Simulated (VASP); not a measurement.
# WSe2 (v_r2.a) in VASP: single point with PBEsol+D4

Aim: the single point of WSe2 (v_r2.a) with PBEsol+D4.

Everything below comes from runs of VASP 6.6.1. Logs are shortened: lines on timing, memory, paths and dates and some standing lists are left out, and cuts for length are marked.

### 1 The cell of the first run

The cell holds a slab with vacuum, 3 atoms: a = 3.243 Å, b = 3.243 Å, c = 26.140 Å, α = 90.00°, β = 90.00°, γ = 120.00°.

### 2 Single point, PBEsol+D4

The input, INCAR:

```
SYSTEM = WSe2
ALGO     = Normal         ! electronic algorithm
DIPOL    = 0.5 0.5 0.347
EDIFF    = 1E-6           ! SCF threshold, eV
ENCUT    = 400            ! plane-wave cutoff, eV
GGA      = PS             ! functional
GGA_COMPAT= .FALSE.      
IDIPOL   = 3            
ISIF     = 2              ! what is computed and relaxed
ISMEAR   = 0              ! smearing method
IVDW     = 13             ! dispersion correction
LASPH    = .TRUE.         ! aspherical terms in the spheres
LCHARG   = .FALSE.        ! write CHGCAR
LDIPOL   = .TRUE.       
LREAL    = .FALSE.        ! projectors in reciprocal space
LWAVE    = .FALSE.        ! write WAVECAR
NBANDS   = 20             ! bands
NELM     = 120            ! most SCF steps
NELMDL   = -8           
PREC     = Accurate       ! precision mode
SIGMA    = 0.04           ! smearing width, eV
```

The input, KPOINTS:

```
k-points
0
G
  12 12 1
  0 0 0
```

The input, POSCAR:

```
WSe2
1.0
    3.2432751196      0.0000000000      0.0000000000
   -1.6216375598      2.8087586450      0.0000000000
    0.0000000000      0.0000000000     26.1400000000
Se W
2 1
Direct
    0.6666666667      0.3333333333      0.2831561872
    0.6666666667      0.3333333333      0.4117281500
    0.3333333333      0.6666666667      0.3474447965
```

Potentials or basis: VASP PAW PBE potentials, release 64 (Se, W_sv).

Started as:

```console
$ cat potpaw_PBE.64/Se/POTCAR potpaw_PBE.64/W_sv/POTCAR > POTCAR
$ mpirun -np 1 vasp_std > vasp.out
```

OUTCAR:

```text
SYSTEM = WSe2
   EDIFF = 1E-6
   ENCUT = 400
   GGA = PS
   ISIF = 2
   ISMEAR = 0
   IVDW = 13
   LASPH = .TRUE.
   LREAL = .FALSE.
   NELM = 120
   NELMDL = -8
   PREC = Accurate

 ion  position               nearest neighbor table
   1  0.667  0.333  0.283-   3 2.52   3 2.52   3 2.52
   2  0.667  0.333  0.412-   3 2.52   3 2.52   3 2.52
   3  0.333  0.667  0.347-   2 2.52   2 2.52   2 2.52   1 2.52   1 2.52   1 2.52

  LATTYP: Found a hexagonal cell.
 ALAT       =     3.2432751196
 C/A-ratio  =     8.0597541177

  Lattice vectors:

 A1 = (   3.2432751196,   0.0000000000,   0.0000000000)
 A2 = (  -1.6216375598,   2.8087586450,   0.0000000000)
 A3 = (   0.0000000000,   0.0000000000,  26.1400000000)

Analysis of symmetry for initial positions (statically):
=====================================================================
 Subroutine PRICEL returns:
 Original cell was already a primitive cell.

 Routine SETGRP: Setting up the symmetry group for a
 hexagonal supercell.

 Subroutine GETGRP returns: Found 12 space group operations
 (whereof  6 operations were pure point group operations)
 out of a pool of 24 trial point group operations.

The static configuration has the point symmetry C_3v.
 The point group associated with its full space group is D_3h.

Analysis of symmetry for dynamics (positions and initial velocities):
=====================================================================
 Subroutine PRICEL returns:
 Original cell was already a primitive cell.

 Routine SETGRP: Setting up the symmetry group for a
 hexagonal supercell.

 Subroutine GETGRP returns: Found 12 space group operations
 (whereof  6 operations were pure point group operations)
 out of a pool of 24 trial point group operations.

The dynamic configuration has the point symmetry C_3v.
 The point group associated with its full space group is D_3h.

 Subroutine INISYM returns: Found 12 space group operations
 (whereof  6 operations are pure point group operations),
 and found     1 'primitive' translations

----------------------------------------------------------------------------------------

                                     Primitive cell

  volume of cell :     238.1243

  direct lattice vectors                    reciprocal lattice vectors
     3.243275120  0.000000000  0.000000000     0.308330303  0.178014583  0.000000000
    -1.621637560  2.808758645  0.000000000     0.000000000  0.356029167  0.000000000
     0.000000000  0.000000000 26.140000000     0.000000000  0.000000000  0.038255547

  length of vectors
     3.243275120  3.243275120 26.140000000     0.356029167  0.356029167  0.038255547

  position of ions in fractional coordinates (direct lattice)
     0.666666667  0.333333333  0.283156187
     0.666666667  0.333333333  0.411728150
     0.333333333  0.666666667  0.347444796

  ion indices of the primitive-cell ions
   primitive index   ion index
                 1           1
                 2           2
                 3           3

----------------------------------------------------------------------------------------

 KPOINTS: k-points

Automatic generation of k-mesh.
 Grid dimensions read from file:
 generate k-points for:   12   12    1

 Generating k-lattice:

  Cartesian coordinates                     Fractional coordinates (reciprocal lattice)
     0.025694192  0.014834549  0.000000000     0.083333333  0.000000000  0.000000000
     0.000000000  0.029669097  0.000000000     0.000000000  0.083333333  0.000000000
     0.000000000  0.000000000  0.038255547     0.000000000  0.000000000  1.000000000

  Length of vectors
     0.029669097  0.029669097  0.038255547

  Shift w.r.t. Gamma in fractional coordinates (k-lattice)
     0.000000000  0.000000000  0.000000000

 Subroutine IBZKPT returns following result:
 ===========================================

 Found     19 irreducible k-points:

 Following reciprocal coordinates:
            Coordinates               Weight
  0.000000  0.000000  0.000000      1.000000
  0.083333  0.000000  0.000000      6.000000
  0.166667  0.000000  0.000000      6.000000
  0.250000  0.000000  0.000000      6.000000
  0.333333  0.000000  0.000000      6.000000
  0.416667  0.000000  0.000000      6.000000
[... 11 lines left out ...]
  0.333333  0.250000  0.000000     12.000000
  0.333333  0.333333  0.000000      2.000000
   k-points           NKPTS =     19   k-points in BZ     NKDIM =     19   number of bands    NBANDS=     20
   number of dos      NEDOS =    301   number of ions     NIONS =      3
   total plane-waves  NPLWV = 103680
   dimension x,y,z NGX =    24 NGY =   24 NGZ =  180
   dimension x,y,z NGXF=    48 NGYF=   48 NGZF=  360
   ions per type =               2   1
   NGX,Y,Z   is equivalent  to a cutoff of  12.30, 12.30, 11.45 a.u.
   NGXF,Y,Z  is equivalent  to a cutoff of  24.60, 24.60, 22.90 a.u.
 SYSTEM =  WSe2
   PREC   = accura    normal or accurate (medium, high low for compatibility)
   ISTART =      0    job   : 0-new  1-cont  2-samecut
   ICHARG =      2    charge: 1-file 2-atom 10-const
   ISPIN  =      1    spin polarized calculation?
   LNONCOLLINEAR =      F non collinear calculations
   LSORBIT =      F    spin-orbit coupling
   LASPH  =      T    aspherical Exc in radial PAW
   ENCUT  =  400.0 eV  29.40 Ry    5.42 a.u.   5.29  5.29 42.63*2*pi/ulx,y,z
   NELM   =    120;   NELMIN=  2; NELMDL= -8     # of ELM steps
   EDIFF  = 0.1E-05   stopping-criterion for ELM
   LREAL  =      F    real-space projection
   EDIFFG = 0.1E-04   stopping-criterion for IOM
   NSW    =      0    number of steps for IOM
   IBRION =     -1    ionic relax: 0-MD 1-quasi-New 2-CG
   NFREE  =      0    steps in history (QN), initial steepest desc. (CG)
   ISIF   =      2    stress and relaxation
   ISYM   =      2    0-nonsym 1-usesym 2-fastsym
   POTIM  = 0.5000    time-step for ionic-motion
   TEBEG  =    0.0;   TEEND  =   0.0 temperature during run
   PSTRESS=    0.0 pullay stress
   NELECT =      26.0000    total number of electrons
   NUPDOWN=      -1.0000    fix difference up-down
   EMIN   =  10.00;   EMAX   =-10.00  energy-range for DOS
   EFERMI =   0.00;   METHOD = LEGACY
   ISMEAR =     0;   SIGMA  =   0.04  broadening in eV -4-tet -1-fermi 0-gaus
   EFERMI_NEDOS =   21; number of points for ismear=-14 and -15
   IALGO  =     38    algorithm
   IMIX   =      4    mixing-type and parameters
     AMIX     =   0.40;   BMIX     =  1.00
     AMIX_MAG =   1.60;   BMIX_MAG =  1.00
  volume/ion in A,a.u.               =      79.37       535.65
  Fermi-wavevector in a.u.,A,eV,Ry     =   0.782465  1.478644  8.330178  0.612251
  Thomas-Fermi vector in A             =   1.886193
   LORBIT       =      0    0 simple, 1 ext, 2 COOP (PROOUT), +10 PAW based schemes
   GGA     = PS    functional components
   LHFCALC =     F    Hartree Fock is set to
   AEXX    =    0.0000 exact exchange contribution
   IVDW    =    13    specifies the selected vdW correction
   LEPSILON=     F    determine dielectric tensor
   LRPA    =     F    only Hartree local field effects (RPA)
 non-spin polarized calculation
 Gauss-broadening in eV      SIGMA  =   0.04
  energy-cutoff  :      400.00
  volume of cell :      238.12
 maximum number of plane-waves:      4348
 NGX is ok and might be reduce to    24
   NGX = 11   NGY = 11   NGZ = 85

 dipolmoment           0.000000      0.000000     -0.000001 electrons x Angstroem

 number of electron      26.0000006 magnetization

 dipolmoment           0.000000      0.000000      0.000979 electrons x Angstroem

 Free energy of the ion-electron system (eV)
  ---------------------------------------------------
  ext. energy  EPLUGINS =         0.00000000
  ---------------------------------------------------
  free energy    TOTEN  =       -23.22632369 eV

  energy without entropy =      -23.22632369  energy(sigma->0) =      -23.22632369

 E-fermi :  -2.1179     XC(G=0):  -3.1291

 val. band max:       -2.3197845677   @ k =   0.3333   0.3333   0.0000
 cond. band min:      -0.6682721276   @ k =   0.1667   0.1667   0.0000
 fundamental gap:      1.6515124402
 Fermi energy:        -2.1178771199

 k-point     1 :       0.0000    0.0000    0.0000
  band No.  band energies     occupation
      1     -76.2319      2.00000
      2     -40.5183      2.00000
      3     -40.3391      2.00000
      4     -40.3391      2.00000
      5     -17.3099      2.00000
      6     -16.0115      2.00000
[... 12 lines left out ...]
     19       2.4851      0.00000
     20       2.8615      0.00000

 k-point     2 :       0.0833    0.0000    0.0000
  band No.  band energies     occupation
      1     -76.2310      2.00000
      2     -40.5147      2.00000
      3     -40.3578      2.00000
      4     -40.3435      2.00000
      5     -17.1979      2.00000
      6     -15.9544      2.00000
[... 12 lines left out ...]
     19       2.6283      0.00000
     20       3.0469      0.00000

 k-point     3 :       0.1667    0.0000    0.0000
  band No.  band energies     occupation
      1     -76.2287      2.00000
      2     -40.5049      2.00000
      3     -40.4085      2.00000
      4     -40.3553      2.00000
      5     -16.8762      2.00000
      6     -15.7908      2.00000
[... 12 lines left out ...]
     19       3.0330      0.00000
     20       3.4664      0.00000

 k-point     4 :       0.2500    0.0000    0.0000
  band No.  band energies     occupation
      1     -76.2254      2.00000
      2     -40.4915      2.00000
      3     -40.4770      2.00000
      4     -40.3715      2.00000
      5     -16.3898      2.00000
      6     -15.5459      2.00000
[... 314 lines left out ...]
 k-point    18 :       0.3333    0.2500    0.0000
  band No.  band energies     occupation
      1     -76.2178      2.00000
      2     -40.5646      2.00000
      3     -40.4826      2.00000
      4     -40.4597      2.00000
      5     -14.8999      2.00000
      6     -14.8039      2.00000
[... 12 lines left out ...]
     19       4.9016      0.00000
     20       6.1669      0.00000

 k-point    19 :       0.3333    0.3333    0.0000
  band No.  band energies     occupation
      1     -76.2174      2.00000
      2     -40.5431      2.00000
      3     -40.5156      2.00000
      4     -40.4579      2.00000
      5     -14.8003      2.00000
      6     -14.7499      2.00000
[... 12 lines left out ...]
     19       4.2966      0.00000
     20       6.4001      0.00000

------------------------ aborting loop because EDIFF is reached ----------------------------------------

 vacuum level on the upper side and lower side of the slab       (xc-potential included)        -0.001        -0.019

  DFT-D4 for vdW energy calculation

  Edisp (eV):   -0.58558

  FORCE on cell =-STRESS in cart. coord.  units (eV):
  Direction    XX          YY          ZZ          XY          YZ          ZX
  --------------------------------------------------------------------------------------
  -------------------------------------------------------------------------------------
  Total       0.31636     0.31636     0.19567     0.00000    -0.00000     0.00000
  in kB       2.12857     2.12857     1.31654     0.00000    -0.00000     0.00000
  external pressure =        1.86 kB  Pullay stress =        0.00 kB

 VOLUME and BASIS-vectors are now :
 -----------------------------------------------------------------------------
  energy-cutoff  :      400.00
  volume of cell :      238.12
      direct lattice vectors                 reciprocal lattice vectors
     3.243275120  0.000000000  0.000000000     0.308330303  0.178014583  0.000000000
    -1.621637560  2.808758645  0.000000000     0.000000000  0.356029167  0.000000000
     0.000000000  0.000000000 26.140000000     0.000000000  0.000000000  0.038255547

 POSITION                                       TOTAL-FORCE (eV/Angst)
 -----------------------------------------------------------------------------------
      1.62164      0.93625      7.40170        -0.000000      0.000000     -0.064258
      1.62164      0.93625     10.76257         0.000000      0.000000      0.064258
     -0.00000      1.87251      9.08221         0.000000     -0.000000     -0.000000
 -----------------------------------------------------------------------------------
    total drift:                                0.000000     -0.000000      0.110981

  FREE ENERGIE OF THE ION-ELECTRON SYSTEM (eV)
  ---------------------------------------------------
  free  energy   TOTEN  =       -23.8119000725 eV

  energy  without entropy=      -23.8119000725  energy(sigma->0) =      -23.81190007

 vacuum level on the upper side and lower side of the slab         2.791         2.772
```

It took 77 s on 1 thread of Intel Xeon Platinum 8375C at 2.90GHz (Ice Lake), shared host; peak memory 0.32 GiB.

Results:

```
Free energy                : -23.8119 eV
Largest force              : 0.064 eV/Å
Band gap on the k mesh     : 1.65 eV, indirect (least direct gap 1.80 eV)
Dispersion energy per atom : -0.195 eV
```

Forces in eV/Å, atoms in the order of the input:
```
Se   0.000  0.000 -0.064
Se   0.000  0.000  0.064
W    0.000  0.000  0.000
```

Levels at points of the mesh, in eV from the valence-band top:
| k point | band 9 | band 10 | band 11 | band 12 | band 13 | band 14 | band 15 | band 16 | band 17 | band 18 |
| --- | --- | --- | --- | --- | --- | --- | --- | --- | --- | --- |
| (0.00, 0.00, 0.00) | -2.29 | -2.29 | -1.11 | -1.11 | -0.51 | 3.14 | 3.14 | 3.32 | 3.32 | 4.43 |
| (0.50, 0.00, 0.00) | -4.29 | -2.99 | -2.26 | -1.05 | -0.77 | 2.64 | 2.91 | 3.78 | 4.54 | 4.58 |

Caveat: the PAW data sets were made with another functional, which shifts forces and pressure a little; spin-orbit coupling is left out, which moves the levels of the heavy elements.
